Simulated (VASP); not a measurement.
# BP in VASP: single point with PBE+D3(BJ)

Aim: the single point of BP with PBE+D3(BJ).

Everything below comes from runs of VASP 6.6.1. Logs are shortened: lines on timing, memory, paths and dates and some standing lists are left out, and cuts for length are marked.

## Step 1: The cell of the first run

The cell holds a slab with vacuum, 2 atoms: a = 3.248 Å, b = 3.248 Å, c = 22.800 Å, α = 90.00°, β = 90.00°, γ = 120.00°.

## Step 2: Single point, PBE+D3(BJ)

Contents of INCAR:

```
SYSTEM = BP
ALGO     = Normal         ! electronic algorithm
DIPOL    = 0.5 0.5 0.333
EDIFF    = 1E-6           ! SCF threshold, eV
ENCUT    = 420            ! plane-wave cutoff, eV
GGA      = PE             ! functional
GGA_COMPAT= .FALSE.      
IDIPOL   = 3            
ISIF     = 2              ! what is computed and relaxed
ISMEAR   = 0              ! smearing method
IVDW     = 12             ! dispersion correction
LASPH    = .TRUE.         ! aspherical terms in the spheres
LCHARG   = .FALSE.        ! write CHGCAR
LDIPOL   = .TRUE.       
LREAL    = .FALSE.        ! projectors in reciprocal space
LWAVE    = .FALSE.        ! write WAVECAR
NBANDS   = 11             ! bands
NELM     = 120            ! most SCF steps
NELMDL   = -8           
PREC     = Accurate       ! precision mode
SIGMA    = 0.04           ! smearing width, eV
```

Contents of KPOINTS:

```
k-points
0
G
  12 12 1
  0 0 0
```

Contents of POSCAR:

```
BP
1.0
    3.2484659632      0.0000000000      0.0000000000
   -1.6242329816      2.8132540475      0.0000000000
    0.0000000000      0.0000000000     22.8000000000
B P
1 1
Direct
    0.3333333333      0.6666666667      0.3325670779
    0.6666666667      0.3333333333      0.3331113180
```

Potentials or basis: VASP PAW PBE potentials, release 64 (B, P).

Command:

```sh
> cat potpaw_PBE.64/B/POTCAR potpaw_PBE.64/P/POTCAR > POTCAR
> mpirun -np 1 vasp_std > vasp.out
```

OUTCAR:

```text
SYSTEM = BP
   EDIFF = 1E-6
   ENCUT = 420
   GGA = PE
   ISIF = 2
   ISMEAR = 0
   IVDW = 12
   LASPH = .TRUE.
   LREAL = .FALSE.
   NELM = 120
   NELMDL = -8
   PREC = Accurate
 IVDW          = 12

 ion  position               nearest neighbor table
   1  0.333  0.667  0.333-   2 1.88   2 1.88   2 1.88
   2  0.667  0.333  0.333-   1 1.88   1 1.88   1 1.88

  LATTYP: Found a hexagonal cell.
 ALAT       =     3.2484659632
 C/A-ratio  =     7.0186975201

  Lattice vectors:

 A1 = (   3.2484659632,   0.0000000000,   0.0000000000)
 A2 = (  -1.6242329816,   2.8132540475,   0.0000000000)
 A3 = (   0.0000000000,   0.0000000000,  22.8000000000)

Analysis of symmetry for initial positions (statically):
=====================================================================
 Subroutine PRICEL returns:
 Original cell was already a primitive cell.

 Routine SETGRP: Setting up the symmetry group for a
 hexagonal supercell.

 Subroutine GETGRP returns: Found  6 space group operations
 (whereof  6 operations were pure point group operations)
 out of a pool of 24 trial point group operations.

The static configuration has the point symmetry C_3v.

Analysis of symmetry for dynamics (positions and initial velocities):
=====================================================================
 Subroutine PRICEL returns:
 Original cell was already a primitive cell.

 Routine SETGRP: Setting up the symmetry group for a
 hexagonal supercell.

 Subroutine GETGRP returns: Found  6 space group operations
 (whereof  6 operations were pure point group operations)
 out of a pool of 24 trial point group operations.

The dynamic configuration has the point symmetry C_3v.

 Subroutine INISYM returns: Found  6 space group operations
 (whereof  6 operations are pure point group operations),
 and found     1 'primitive' translations

----------------------------------------------------------------------------------------

                                     Primitive cell

  volume of cell :     208.3637

  direct lattice vectors                    reciprocal lattice vectors
     3.248465963  0.000000000  0.000000000     0.307837611  0.177730127  0.000000000
    -1.624232982  2.813254048  0.000000000     0.000000000  0.355460255  0.000000000
     0.000000000  0.000000000 22.800000000     0.000000000  0.000000000  0.043859649

  length of vectors
     3.248465963  3.248465963 22.800000000     0.355460255  0.355460255  0.043859649

  position of ions in fractional coordinates (direct lattice)
     0.333333333  0.666666667  0.332567078
[... 88 lines left out ...]
   EFERMI_NEDOS =   21; number of points for ismear=-14 and -15
   IALGO  =     38    algorithm
   IMIX   =      4    mixing-type and parameters
     AMIX     =   0.40;   BMIX     =  1.00
     AMIX_MAG =   1.60;   BMIX_MAG =  1.00
  volume/ion in A,a.u.               =     104.18       703.05
  Fermi-wavevector in a.u.,A,eV,Ry     =   0.552286  1.043669  4.150048  0.305020
  Thomas-Fermi vector in A             =   1.584659
   LORBIT       =      0    0 simple, 1 ext, 2 COOP (PROOUT), +10 PAW based schemes
   GGA     = PE    functional components
   LHFCALC =     F    Hartree Fock is set to
   AEXX    =    0.0000 exact exchange contribution
   IVDW    =    12    specifies the selected vdW correction
   LEPSILON=     F    determine dielectric tensor
   LRPA    =     F    only Hartree local field effects (RPA)
 non-spin polarized calculation
 Gauss-broadening in eV      SIGMA  =   0.04
  energy-cutoff  :      420.00
  volume of cell :      208.36
 maximum number of plane-waves:      4169
 NGX is ok and might be reduce to    24
   NGX = 11   NGY = 11   NGZ = 77

 dipolmoment           0.000000      0.000000      0.000114 electrons x Angstroem

 number of electron       8.0000000 magnetization

 dipolmoment           0.000000      0.000000     -0.000187 electrons x Angstroem

 Free energy of the ion-electron system (eV)
  ---------------------------------------------------
  ext. energy  EPLUGINS =         0.00000000
  ---------------------------------------------------
  free energy    TOTEN  =       -12.15858393 eV

  energy without entropy =      -12.15858393  energy(sigma->0) =      -12.15858393

 E-fermi :  -3.5895     XC(G=0):  -1.8774

 val. band max:       -3.7936061229   @ k =   0.3333   0.3333   0.0000
 cond. band min:      -2.8536919065   @ k =   0.3333   0.3333   0.0000
 fundamental gap:      0.9399142164
 Fermi energy:        -3.5894606629

 k-point     1 :       0.0000    0.0000    0.0000
  band No.  band energies     occupation
      1     -17.2867      2.00000
      2      -7.7837      2.00000
      3      -5.4464      2.00000
      4      -5.4464      2.00000
      5       0.0424      0.00000
      6       0.7905      0.00000
      7       0.7905      0.00000
      8       1.1622      0.00000
      9       1.3819      0.00000
     10       1.5248      0.00000
     11       2.1585      0.00000
[... 239 lines left out ...]
 k-point    19 :       0.3333    0.3333    0.0000
  band No.  band energies     occupation
      1     -13.9827      2.00000
      2     -11.6109      2.00000
      3      -9.8890      2.00000
      4      -3.7936      2.00000
      5      -2.8537      0.00000
      6       2.6370      0.00000
      7       3.3727      0.00000
      8       4.6172      0.00000
      9       5.5593      0.00000
     10       6.6812      0.00000
     11       6.7479      0.00000

------------------------ aborting loop because EDIFF is reached ----------------------------------------

 vacuum level on the upper side and lower side of the slab       (xc-potential included)        -0.010        -0.006

 Edisp (eV)   -0.25027

 E8    (eV) :    -0.0985

  FORCE on cell =-STRESS in cart. coord.  units (eV):
  Direction    XX          YY          ZZ          XY          YZ          ZX
  --------------------------------------------------------------------------------------
  -------------------------------------------------------------------------------------
  Total      -1.37357    -1.37357    -0.00493     0.00000     0.00000    -0.00000
  in kB     -10.56183   -10.56183    -0.03792     0.00000     0.00000    -0.00000
  external pressure =       -7.05 kB  Pullay stress =        0.00 kB

 VOLUME and BASIS-vectors are now :
 -----------------------------------------------------------------------------
  energy-cutoff  :      420.00
  volume of cell :      208.36
      direct lattice vectors                 reciprocal lattice vectors
     3.248465963  0.000000000  0.000000000     0.307837611  0.177730127  0.000000000
    -1.624232982  2.813254048  0.000000000     0.000000000  0.355460255  0.000000000
     0.000000000  0.000000000 22.800000000     0.000000000  0.000000000  0.043859649

 POSITION                                       TOTAL-FORCE (eV/Angst)
 -----------------------------------------------------------------------------------
     -0.00000      1.87550      7.58253        -0.000000      0.000000      0.034784
      1.62423      0.93775      7.59494         0.000000      0.000000     -0.034784
 -----------------------------------------------------------------------------------
    total drift:                               -0.000000     -0.000000     -0.000140

  FREE ENERGIE OF THE ION-ELECTRON SYSTEM (eV)
  ---------------------------------------------------
  free  energy   TOTEN  =       -12.4088531169 eV

  energy  without entropy=      -12.4088531169  energy(sigma->0) =      -12.40885312

 vacuum level on the upper side and lower side of the slab         1.380         1.384
```

stdout:

```text
POSCAR found type information on POSCAR B P
 POSCAR found :  2 types and       2 ions
 scaLAPACK will be used
 LDA part: xc-table for (Slater+PW92), standard interpolation
 POSCAR, INCAR and KPOINTS ok, starting setup
 FFT: planning ... GRIDC
 FFT: planning ... GRID_SOFT
 FFT: planning ... GRID
 WAVECAR not read
 entering main loop
```

Wall time 40 s (1 thread of Intel Xeon 8481C, shared host); peak memory 0.29 GiB.

Results:

```
Free energy                : -12.4089 eV
Largest force              : 0.035 eV/Å
Band gap on the k mesh     : 0.94 eV
Dispersion energy per atom : -0.125 eV
```

Forces in eV/Å, atoms in the order of the input:
```
B    0.000  0.000  0.035
P    0.000  0.000 -0.035
```

Levels at points of the mesh, in eV from the valence-band top:
| k point | band 2 | band 3 | band 4 | band 5 | band 6 | band 7 |
| --- | --- | --- | --- | --- | --- | --- |
| (0.00, 0.00, 0.00) | -3.99 | -1.65 | -1.65 | 3.84 | 4.58 | 4.58 |
| (0.50, 0.00, 0.00) | -8.18 | -3.58 | -1.00 | 1.51 | 2.75 | 7.83 |
